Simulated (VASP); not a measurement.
A run of VASP 6.6.1:

Contents of INCAR:

```
PREC = Accurate
ENCUT = 520
EDIFF = 1E-6
ISMEAR = 0
SIGMA = 0.1
LREAL = False
LASPH = True
NELM = 150
ALGO = Normal
ISIF = 2
LWAVE = False
LCHARG = True
ISPIN = 2
MAGMOM = 0 0 1 1
LORBIT = 11
LMAXMIX = 4
GGA = PE
LELF = True
LVHAR = True
NBANDS = 29
```

File KPOINTS:

```
regular mesh
0
Gamma
  6 6 6
```

Contents of POSCAR:

```
LiRu
1.0
    0.0000000000      2.9425249869      2.9425249869
    2.9425249869      0.0000000000      2.9425249869
    2.9425249869      2.9425249869      0.0000000000
Li Ru
2 2
Direct
    0.7500000000      0.7500000000      0.7500000000
    0.5000000000      0.5000000000      0.5000000000
    0.2500000000      0.2500000000      0.2500000000
    0.0000000000      0.0000000000      0.0000000000
```

Potentials or basis: VASP PAW PBE potentials, release 64 (Li_sv, Ru_pv).

Run with:

```sh
$ cat potpaw_PBE.64/Li_sv/POTCAR potpaw_PBE.64/Ru_pv/POTCAR > POTCAR
$ mpirun -np 1 vasp_std > vasp.out
```

Hardware: 1 thread of Intel Xeon 8481C, on a shared host.

Q: How long does it take, and how much memory?

A: It took 19 s on 1 thread of Intel Xeon 8481C (shared host), peak memory 0.21 GiB. Counts: scf iterations 13, k points 16.
